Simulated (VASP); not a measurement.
Set up this calculation in VASP 6.6.1, as the native input.

```yaml
Task: relaxation of cell and atoms
Functional: PBE
Potentials_or_basis: VASP PAW PBE potentials, release 64 (B, As)
Cutoff: 500 eV
k_mesh: 3 × 3 × 4
Occupations: gaussian, width 0.1 eV
Spin: no spin polarisation
Dipole_correction: no
Further_INCAR_settings: ALGO = Normal; EDIFF = 1e-07; IBRION = 2; EDIFFG = -0.04; NSW = 90; ISIF = 3
```

The structure of BAs5 lies in POSCAR:

```
BAs5
1.0
    5.9674029300      0.0000000000      0.0000000000
   -2.9837014700      5.1679225400      0.0000000000
    0.0000000000      0.0000000000      5.4682364600
B As
1 5
Direct
    0.0000000000      0.0000000000      0.5000000000
    0.0000000000      0.6575431800      0.0000000000
    0.3333333300      0.6666666700      0.5000000000
    0.6575431800      0.0000000000      0.0000000000
    0.6666666700      0.3333333300      0.5000000000
    0.3424568200      0.3424568200      0.0000000000
```

The cell was generated, and may not be a known phase.

These files were run (other wordings do the same):

INCAR

```
SYSTEM = BAs5
ALGO = Normal
EDIFF = 1E-7
EDIFFG = -0.04
ENCUT = 500
GGA = PE
GGA_COMPAT = .FALSE.
IBRION = 2
ISIF = 3
ISMEAR = 0
LASPH = .TRUE.
LCHARG = .FALSE.
LREAL = .FALSE.
LWAVE = .FALSE.
NELM = 120
NELMIN = 4
NSW = 90
PREC = Accurate
SIGMA = 0.1
```

KPOINTS

```
k-points
0
G
  3 3 4
  0 0 0
```

Potentials or basis: VASP PAW PBE potentials, release 64 (B, As).

Command:

```sh
$ cat potpaw_PBE.64/B/POTCAR potpaw_PBE.64/As/POTCAR > POTCAR
$ mpirun -np 1 vasp_std > vasp.out
```

Results of the run:

| Property | Result |
| --- | --- |
| Relaxed volume | 18.43 Å³/atom |
| Relaxed cell | a = 4.983 Å, b = 4.983 Å, c = 5.143 Å, α = 90.00°, β = 90.00°, γ = 120.00° |
| Space group after relaxing (to 0.1 Å) | P-62m (No. 189) |
| Energy gained by relaxing | 746.0 meV/atom |
| Ionic steps | 19 |
| Pressure after relaxing | -0.1 GPa |
| Largest force after relaxing | 0.022 eV/Å |
| Band gap on the k mesh | zero (bands 14 and 15 overlap by 2.66 eV) |

Caveat: the k points lie up to 0.49 Å⁻¹ apart in the final cell, too coarse for converged energies and pressures of a metal; the volume moved by over 15 % at a fixed basis, so the end points are rough; the highest band is partly filled, so the run has too few bands.

Run time: 11 min on 1 thread of Intel Xeon 8481C (shared host), peak memory 0.31 GiB.
